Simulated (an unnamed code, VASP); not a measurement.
Cs3N: VASP beside the unnamed code

```xyz
4
Lattice="6.1410 0.0000 0.0000 -3.0705 5.3183 0.0000 0.0000 0.0000 5.6333" Properties=species:S:1:pos:R:3 pbc="T T T"
Cs    0.0000    0.0000    2.8167
Cs    0.0000    3.5455    0.0000
Cs    3.0705    1.7728    0.0000
N     0.0000    0.0000    0.0000
```

Change from the starting cell: species swapped into the Li3N type (P6/mmm, No. 191).

Alike in both runs: functional PBE; k mesh 3 × 3 × 3; occupations gaussian, width 0.15 eV; no spin polarisation.

The unnamed code relaxed the structure, and its values are those at the end. VASP's run is a single point on that final structure, the one shown.

|  | VASP | unnamed code |
| --- | --- | --- |
| version | VASP 6.6.1 | unnamed code |
| potentials or method | VASP PAW PBE potentials, release 64 (Cs_sv, N) | scalar-relativistic, plane waves, PAW |
| plane-wave cutoff (eV) | 600 | 420 |
| valence electrons in the cell | 32 | 32 |

```tsv
	VASP	unnamed code	unnamed code less VASP
gap on the k mesh at the Fermi level (eV)	none	none	-
pressure (GPa)	0.2	0.1	-0.10
```

A gap of «none» marks a metal or a gap that the smearing closes. The functional is the same, so the differences come from potentials, cutoffs and numerics.

The k mesh is coarse, so the values compare programs but aren't converged. Neither program's run includes spin-orbit coupling.

How long it took:

- unnamed code: 2.3 s of wall time on 1 thread of an AMD EPYC 9R45 (Zen 5), started by `dft run input.yaml --threads 1 --pin off --max-ram 2560MiB --backend cpu --events-out ev --progress --plain --runs-dir out`.

Each run was timed once on a shared host, so it is rough. The unnamed code's time covers its whole relaxation, of 4 steps. The unnamed code was a development build.
